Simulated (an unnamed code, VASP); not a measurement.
**MgSe in VASP and in the unnamed code**

```xyz
2
Lattice="0.0139 2.9512 2.9138 2.9512 0.0139 2.9138 2.9651 2.9651 0.0000" Properties=species:S:1:pos:R:3 pbc="T T T"
Mg    0.0000    0.0000    0.0057
Se    1.4825    1.4825    1.4512
```

Change from the starting cell: strained cell.

Alike in both runs: functional LDA; k mesh 6 × 6 × 6; occupations gaussian, width 0.02 eV; no spin polarisation.

The unnamed code relaxed the structure, and its values are those at the end. VASP's run is a single point on that final structure, the one shown.

|  | VASP | unnamed code |
| --- | --- | --- |
| version | VASP 6.6.1 | unnamed code |
| potentials or method | VASP PAW LDA potentials, release 64 (Mg, Se), cutoff 600 eV | scalar-relativistic, plane waves, PAW |
| valence electrons in the cell | 8 | 26 |

|  | VASP | unnamed code | unnamed code less VASP |
| --- | --- | --- | --- |
| gap on the k mesh at the Fermi level (eV) | 2.53 | 2.51 | -0.019 |
| least direct gap on the mesh (eV) | 2.53 | 2.51 | -0.019 |
| pressure (GPa) | -0.3 | -0.1 | +0.16 |

LDA's correlation is that of Perdew and Zunger in VASP and of Perdew and Wang (1992) in the unnamed code. VASP's potentials hold 8 valence electrons a cell and the unnamed code's 26, so a difference there can come from the potentials and not from the codes. The unnamed code's warnings: stress scf threshold loose.

How long it took:

|  | VASP | unnamed code |
| --- | --- | --- |
| wall time | not given | 3.7 s |
| run on | 1 core | 4 threads |
| processor | AMD EPYC 9R45 (Zen 5) | Arm Neoverse N1 |
| launch command | `mpirun -np 1 vasp_std > vasp.out` | `dft run input.yaml --threads 4 --pin off --max-ram 8192MiB --backend cpu --events-out ev --progress --plain --runs-dir out` |

Each run was timed once on a shared host, so it is rough. The unnamed code's time covers its whole relaxation, of 2 steps. The unnamed code was a development build. These times show the scale of the cost.
